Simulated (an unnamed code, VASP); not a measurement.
SnGe5: VASP beside the unnamed code

```
Sn Ge
1.0
     0.00000    3.99584    3.99584
     3.99584    0.00000    3.99584
     3.99584    3.99584    0.00000
Sn Ge
1 5
Direct
  0.00000 0.00000 0.00000
  0.25000 0.25000 0.25000
  0.62460 0.62460 0.62460
  0.12620 0.62460 0.62460
  0.62460 0.12620 0.62460
  0.62460 0.62460 0.12620
```

Change from the starting cell: species swapped into the ErCu5 type (F-43m, No. 216).

Alike in both runs: functional PBE; k mesh 8 × 8 × 8; occupations gaussian, width 0.1 eV; no spin polarisation.

The unnamed code relaxed the structure, and its values are those at the end. VASP's run is a single point on that final structure, the one shown.

```csv
,VASP,unnamed code
version,VASP 6.6.1,unnamed code
potentials or method,"VASP PAW PBE potentials, release 64 (Sn_d, Ge_d)","scalar-relativistic, plane waves, PAW"
plane-wave cutoff (eV),520,420
valence electrons in the cell,84,84
```

|  | VASP | unnamed code | unnamed code less VASP |
| --- | --- | --- | --- |
| gap on the k mesh at the Fermi level (eV) | none | none | - |
| pressure (GPa) | 0.0 | 0.0 | +0.02 |

A gap of «none» marks a metal or a gap that the smearing closes. The functional is the same, so the differences come from potentials, cutoffs and numerics.

Cost of the runs:

|  | VASP | unnamed code |
| --- | --- | --- |
| wall time | not given | 46 s |
| run on | 1 core | 1 thread |
| processor | AMD EPYC 9R45 (Zen 5) | Intel Xeon Platinum 8259CL (Skylake/Cascade Lake) |
| launch command | `mpirun -np 1 vasp_std > vasp.out` | `dft run input.yaml --threads 1 --pin off --max-ram 2560MiB --backend cpu --events-out ev --progress --plain --runs-dir out` |

Each time is that of a single run on a shared host, so it is rough. The unnamed code's time covers its whole relaxation, of 3 steps. The unnamed code was a development build.
